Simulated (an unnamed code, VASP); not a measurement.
**MgO: VASP beside the unnamed code**

File POSCAR:

```
MgO
1.0
    3.1566885389      0.0000000000      0.0000000000
   -1.5783442695      2.7337724665      0.0000000000
    0.0000000000      0.0000000000      5.2643910538
Mg O
2 2
Direct
    0.3333333333      0.6666666667      0.0006739414
    0.6666666667      0.3333333333      0.5006739414
    0.3333333333      0.6666666667      0.3743260586
    0.6666666667      0.3333333333      0.8743260586
```

File INCAR.step1:

```
PREC = Accurate ; ENCUT = 520
EDIFF = 1E-5 ; ISMEAR = 0
SIGMA = 0.01 ; LREAL = False
LASPH = True ; NELM = 80
ALGO = Normal ; ISIF = 2
LWAVE = True ; LCHARG = False
GGA = PE ; NBANDS = 16
```

File INCAR.step2:

```
PREC = Accurate ; ENCUT = 520
EDIFF = 1E-7 ; ISMEAR = 0
SIGMA = 0.01 ; LREAL = False
LASPH = True ; NELM = 80
ALGO = Normal ; ISIF = 2
LWAVE = False ; LCHARG = False
GGA = PE ; LHFCALC = True
HFSCREEN = 0.2079 ; PRECFOCK = Normal
ISTART = 1 ; NBANDS = 16
```

Contents of KPOINTS:

```
regular mesh
0
Gamma
  6 6 4
```

Input for the unnamed code:

```yaml
crystal:
  lattice:
    - [3.1566885389, 0.0, 0.0]
    - [-1.5783442695, 2.7337724665, 0.0]
    - [0.0, 0.0, 5.2643910538]
  atoms:
    - { symbol: Mg, position: [0.3333333333, 0.6666666667, 0.0006739414] }
    - { symbol: Mg, position: [0.6666666667, 0.3333333333, 0.5006739414] }
    - { symbol: O, position: [0.3333333333, 0.6666666667, 0.3743260586] }
    - { symbol: O, position: [0.6666666667, 0.3333333333, 0.8743260586] }
kpoints:
  mp_grid: { grid: [6, 6, 4] }
  band_path:
    path:
      - [0.0, 0.0, 0.0]
      - [0.5, 0.0, 0.0]
      - [0.3333333333, 0.3333333333, 0.0]
      - [0.0, 0.0, 0.5]
      - [0.5, 0.0, 0.5]
      - [0.3333333333, 0.3333333333, 0.5]
    npoints: 1
hamiltonian:
  xc: hse06
scf:
  occupations: { method: fixed }
  n_extra_bands: 5
output:
  forces: true
  stress: true
  eigenvalues: true
```

Change from the starting cell: epitaxial_xy strain -4.0%.

Alike in both runs: task single point; functional HSE06; k mesh 6 × 6 × 4; no spin polarisation.

|  | VASP | unnamed code |
| --- | --- | --- |
| version | VASP 6.6.1 | unnamed code |
| potentials or method | VASP PAW PBE potentials, release 64 (Mg, O) | plane waves, PAW |
| plane-wave cutoff (eV) | 520 | 420 |
| occupations | gaussian, width 0.01 eV | fixed |
| valence electrons in the cell | 16 | 32 |

```csv
,VASP,unnamed code,unnamed code less VASP
gap on the k mesh at the Fermi level (eV),5.58,5.61,+0.027
pressure (GPa),6.0,6.0,-0.01
"traceless stress, the component that is largest in VASP (GPa)",-6.07,-6.00,+0.063
```

VASP's potentials hold 16 valence electrons a cell and the unnamed code's 32, so a difference there can come from the potentials and not from the codes. The unnamed code's warnings: stress exchange threshold loose, stress scf threshold loose.

How long it took:

- unnamed code: 35 s of wall time on 1 NVIDIA H100 GPU, with 2 threads of an AMD EPYC 7R13 (Zen 3).

Each time is that of a single run on a shared host, so it is rough. A time includes anything else that the run computed. The unnamed code was a development build. These times show the scale of the cost.
